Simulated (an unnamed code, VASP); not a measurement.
## CdSe in VASP and in the unnamed code

```
Cd Se
1.0
     0.00000    3.07027    3.07027
     3.07027    0.00000    3.07027
     3.07027    3.07027    0.00000
Cd Se
1 1
Direct
  0.00000 0.00000 0.00000
  0.25000 0.25000 0.25000
```

Alike in both runs: task relaxation of cell and atoms; functional LDA; k mesh 10 × 10 × 10; occupations gaussian, width 0.01 eV; no spin polarisation.

```csv
,VASP,unnamed code
version,VASP 6.6.1,unnamed code
potentials or method,"VASP PAW LDA potentials, release 64 (Cd, Se), cutoff 600 eV","scalar-relativistic, plane waves, PAW"
valence electrons in the cell,18,36
```

|  | VASP | unnamed code | unnamed code less VASP |
| --- | --- | --- | --- |
| gap on the k mesh at the Fermi level, each at its own relaxed structure (eV) | 0.42 | 0.41 | -0.018 |
| relaxed volume (Å³/atom) | 27.31 | 27.11 | -0.203 |
| relaxed cell length with the largest relative difference (Å) | 4.259 | 4.248 | -0.0106 |

LDA's correlation is that of Perdew and Zunger in VASP and of Perdew and Wang (1992) in the unnamed code. VASP's potentials hold 18 valence electrons a cell and the unnamed code's 36, so a difference there can come from the potentials and not from the codes.

Time and hardware:

|  | VASP | unnamed code |
| --- | --- | --- |
| wall time | not given | 12 s |
| run on | 1 core | 2 threads |
| processor | Intel Xeon Platinum 8559C (Emerald Rapids) | AMD EPYC 7R43 (Zen 3) |
| launch command | `mpirun -np 1 vasp_std > vasp.out` | `dft run input.yaml --threads 2 --pin off --max-ram 6144MiB --backend cpu --events-out ev --progress --plain --runs-dir out` |

Each time is that of a single run on a shared host, so it is rough. The unnamed code's time covers its whole relaxation, of 5 steps. The unnamed code was a development build.
